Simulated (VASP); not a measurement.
Runs of VASP 6.6.1 on BeS. The structure is that of space group F-43m (No. 216), or close to it. The cells are those of the table. 

| task | spin | cell | smearing | gap on the mesh (eV) | pressure (GPa) |
| --- | --- | --- | --- | --- | --- |
| single point | off | a = 3.482 Å, angles 60.0°, 2 atoms | methfessel-paxton 0.02 eV | 3.21 | (a) |
| relaxation of cell and atoms | off | relaxed from a = 3.448 Å, angles 60.0°, 2 atoms | gaussian 0.01 eV | 3.15 | 0.0 |
| single point | off | a = 3.448 Å, angles 60.0°, 2 atoms | gaussian 0.01 eV | 3.15 | 0.1 |
| single point | collinear, zero start | a = 3.413 Å, angles 60.0°, 2 atoms | gaussian 0.02 eV | (b) | 3.1 |

Alike in all rows: level PBE; potentials or basis VASP PAW PBE potentials, release 64 (Be, S); k mesh 8 × 8 × 8; cutoff (eV) 600.

**Question.** Estimate the missing entries.

**Answer.** (a) -2.5; (b) 3.08.

Caveats: the cell stands under pressure (at least some runs).

A k mesh can miss the band edges.

Wall times with 2 atoms in the input: PBE single point (3 runs), 5.9 to 14 s each; PBE cell relaxation, 8.4 s. They ran on one MPI rank of AMD EPYC 9R45 (Zen 5). Launch command: `mpirun -np 1 vasp_std > vasp.out`. Each time covers all that its run computed. The hosts were shared with other jobs.
